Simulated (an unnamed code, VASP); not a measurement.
**Two plane-wave programs on SiO2**

Contents of INCAR:

```
SYSTEM = SiO2
PREC = Accurate
ENCUT = 520
EDIFF = 1E-7
ISMEAR = 0
SIGMA = 0.02
LREAL = .FALSE.
LASPH = .TRUE.
NELM = 60
ALGO = Normal
ISIF = 2
LWAVE = .FALSE.
LCHARG = .FALSE.
IBRION = 2
NSW = 60
EDIFFG = -0.008
```

The input KPOINTS:

```
regular mesh
0
G
  6 6 4
  0 0 0
```

The input POSCAR:

```
SiO2
1.0
    5.0386983975      0.0000000000      0.0000000000
   -2.5193491987      4.3636408142      0.0000000000
    0.0000000000      0.0000000000      5.5801035267
Si O
3 6
Direct
    0.0000000000      0.5000000000      0.3333333333
    0.5000000000      0.5000000000      0.6666666667
    0.5000000000      0.0000000000      0.0000000000
    0.5843949018      0.7921974509      0.8333333333
    0.7921974509      0.5843949018      0.5000000000
    0.7921974509      0.2078025491      0.1666666667
    0.4156050982      0.2078025491      0.8333333333
    0.2078025491      0.4156050982      0.5000000000
    0.2078025491      0.7921974509      0.1666666667
```

Input for the unnamed code:

```yaml
crystal:
  lattice:
    - [5.0386983975, 0.0, 0.0]
    - [-2.5193491987, 4.3636408142, 0.0]
    - [0.0, 0.0, 5.5801035267]
  atoms:
    - { symbol: Si, position: [0.0, 0.5, 0.3333333333] }
    - { symbol: Si, position: [0.5, 0.5, 0.6666666667] }
    - { symbol: Si, position: [0.5, 0.0, 0.0] }
    - { symbol: O, position: [0.5843949018, 0.7921974509, 0.8333333333] }
    - { symbol: O, position: [0.7921974509, 0.5843949018, 0.5] }
    - { symbol: O, position: [0.7921974509, 0.2078025491, 0.1666666667] }
    - { symbol: O, position: [0.4156050982, 0.2078025491, 0.8333333333] }
    - { symbol: O, position: [0.2078025491, 0.4156050982, 0.5] }
    - { symbol: O, position: [0.2078025491, 0.7921974509, 0.1666666667] }
basis:
  ecutwfc: 420
kpoints:
  mp_grid: { grid: [6, 6, 4] }
hamiltonian:
  xc: lda
scf:
  occupations: { method: gaussian, width: 0.02 }
output:
  forces: true
  stress: true
  eigenvalues: true
relax:
  adjacent_minimum: "off"
  f_tol: 0.008
  max_steps: 40
```

Change from the starting cell: strain along c alone, the other axes held, atoms relaxed: +1.0 %.

Alike in both runs: task relaxation of the atoms; functional LDA; k mesh 6 × 6 × 4; occupations gaussian, width 0.02 eV; no spin polarisation.

```csv
,VASP,unnamed code
version,VASP 6.6.1,unnamed code
potentials or method,"VASP PAW LDA potentials, release 64 (Si, O)","scalar-relativistic, plane waves, PAW"
plane-wave cutoff (eV),520,420
valence electrons in the cell,48,48
```

|  | VASP | unnamed code | unnamed code less VASP |
| --- | --- | --- | --- |
| gap on the k mesh at the Fermi level, each at its own relaxed structure (eV) | 5.44 | 5.45 | +0.002 |

LDA's correlation is that of Perdew and Zunger in VASP and of Perdew and Wang (1992) in the unnamed code. The unnamed code's warnings: stress scf threshold loose.

How long it took:

|  | unnamed code | VASP |
| --- | --- | --- |
| wall time | 8.6 s | not given |
| run on | 2 threads | 1 core |
| processor | virtual AMD Turin (Zen 5) | Intel Xeon Platinum 8488C (Sapphire Rapids) |
| launch command | `dft run input.yaml --threads 2 --pin off --max-ram 5120MiB --backend cpu --events-out ev --progress --plain --runs-dir out` | `mpirun -np 1 vasp_std > vasp.out` |

Each time is that of a single run on a host shared with other jobs, which can slow it. The unnamed code's time covers its whole relaxation, of 4 steps. The unnamed code was a development build. These times show the scale of the cost.
